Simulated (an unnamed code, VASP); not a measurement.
Two plane-wave programs on Si3Pb2S2

INCAR

```
SYSTEM = Si3Pb2S2
  PREC = Accurate
  ENCUT = 520
  EDIFF = 1E-6
  ISMEAR = -1
  SIGMA = 0.0411
  LREAL = .FALSE.
  LASPH = .TRUE.
  NELM = 60
  ALGO = Normal
  ISIF = 2
  LWAVE = .FALSE.
  LCHARG = .FALSE.
  GGA = PS
  NBANDS = 35
```

KPOINTS

```
Automatic mesh
0
G
  7 7 7
  0 0 0
```

Contents of POSCAR:

```
Si3Pb2S2
1.0
    2.8567570000      4.9480430000      0.0000000000
   -2.8567570000      4.9480430000      0.0000000000
    0.0000000000     -3.2986950000      4.8440810000
Si S Pb
3 2 2
Direct
    0.0000000000      0.0000000000      0.5000000000
    0.5000000000      0.0000000000      0.5000000000
    0.0000000000      0.5000000000      0.5000000000
    0.2809000000      0.2809000000      0.8427000000
    0.7191000000      0.7191000000      0.1573000000
    0.5000000000      0.5000000000      0.5000000000
    0.0000000000      0.0000000000      0.0000000000
```

Input for the unnamed code:

```yaml
crystal:
  lattice:
    - [2.856757, 4.948043, 0.0]
    - [-2.856757, 4.948043, 0.0]
    - [0.0, -3.298695, 4.844081]
  atoms:
    - { symbol: Si, position: [0.0, 0.0, 0.5] }
    - { symbol: Si, position: [0.5, 0.0, 0.5] }
    - { symbol: Si, position: [0.0, 0.5, 0.5] }
    - { symbol: S, position: [0.2809, 0.2809, 0.8427] }
    - { symbol: S, position: [0.7191, 0.7191, 0.1573] }
    - { symbol: Pb, position: [0.5, 0.5, 0.5] }
    - { symbol: Pb, position: [0.0, 0.0, 0.0] }
  symmetry: { tolerance: 0.0003 }
kpoints:
  mp_grid: { grid: [7, 7, 7], shift: [0, 0, 0] }
  band_path:
    path:
      - [0.0, 0.0, 0.0]
      - [0.0, 0.0, 0.5]
      - [0.25604555, -0.25604555, 0.5]
      - [0.25604555, -0.48790889, 0.24395445]
      - [0.5, 0.0, 0.0]
      - [0.0, 0.0, 0.0]
      - [0.37197722, -0.37197722, 0.0]
      - [0.25604555, -0.37197722, 0.37197722]
      - [0.0, -0.5, 0.5]
      - [0.0, 0.0, 0.0]
    npoints: 6
magnetization:
  spin_polarized: false
scf:
  occupations: { method: fermi_dirac, width: 0.0411 }
  lower_state_search: "off"
  max_iter: 200
hamiltonian:
  pseudopotentials: { kind: paw }
  xc: pbesol
basis:
  ecutwfc: 420
  fft_grid_basis: typed
output:
  forces: true
  stress: true
  eigenvalues: true
  bader: true
  populations: true
  elf: true
  write_potential: true
  volumetric_format: npy
  dos:
    e_range: [-12, 8]
    de: 0.05
    projected: { site_lists: { Pb: [Pb], S: [S], Si: [Si] } }
checkpoint:
  read: saved_state
```

Alike in both runs: task single point; functional PBEsol; k mesh 7 × 7 × 7; occupations fermi-dirac, width 0.0411 eV; no spin polarisation.

```csv
,VASP,unnamed code
version,VASP 6.6.1,unnamed code
potentials or method,"VASP PAW PBE potentials, release 64 (Si, S, Pb_d)",PAW plane waves
plane-wave cutoff (eV),520,420
valence electrons in the cell,52,52
```

```tsv
	VASP	unnamed code	unnamed code less VASP
pressure (GPa)	8.4	8.4	+0.02
traceless stress, the component that is largest in VASP (GPa)	1.60	1.56	-0.045
rms of the force components (eV/Å)	0.661	0.659	-0.0020
```

VASP's potentials were made for PBE, not for PBEsol. Atom by atom the forces differ by 0.002 eV/Å (rms over components). The unnamed code's warnings: structure snapped to symmetry.

Spin-orbit coupling is off throughout.
